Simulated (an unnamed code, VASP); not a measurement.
**Lu: VASP beside the unnamed code**

```
Lu
1.0
     3.43825    0.00000    0.00000
    -1.71912    2.97761    0.00000
     0.00000    0.00000    5.45296
Lu
2
Direct
  0.33333 0.66667 0.25000
  0.66667 0.33333 0.75000
```

Change from the starting cell: volume scaled by 0.94, PAW files.

Alike in both runs: task electric field gradients; functional PBEsol; k mesh 13 × 13 × 8; occupations fermi-dirac, width 0.03 eV; no spin polarisation.

|  | VASP | unnamed code |
| --- | --- | --- |
| version | VASP 6.6.1 | unnamed code |
| potentials or method | VASP PAW PBE potentials, release 64 (Lu) | PAW with the unnamed code's default frozen-core files, scalar-relativistic |
| plane-wave cutoff (eV) | 520 | 420 |
| valence electrons in the cell | 50 | 50 |

The unnamed code gave:

* pressure (GPa): -0.8
* traceless stress, the component that is largest in VASP (GPa): -1.09
* size of Vzz on the site where it differs most (V/Å²): 59.8

Q: What did VASP give for the same quantities?

A: Pressure (GPa): -0.6; traceless stress, the component that is largest in VASP (GPa): -1.10; size of Vzz on the site where it differs most (V/Å²): 68.6.

VASP's potentials were made for PBE, not for PBEsol.

Neither program's run includes spin-orbit coupling.

How long it took:

- unnamed code: 21 s of wall time on 1 thread of an Arm Neoverse V1, started by `dft run input.yaml --threads 1 --pin off --max-ram 3072MiB --backend cpu --events-out ev --progress --plain --runs-dir out`.

Each time is that of a single run on a shared host, so it is rough. A time includes anything else that the run computed. The unnamed code was a development build.
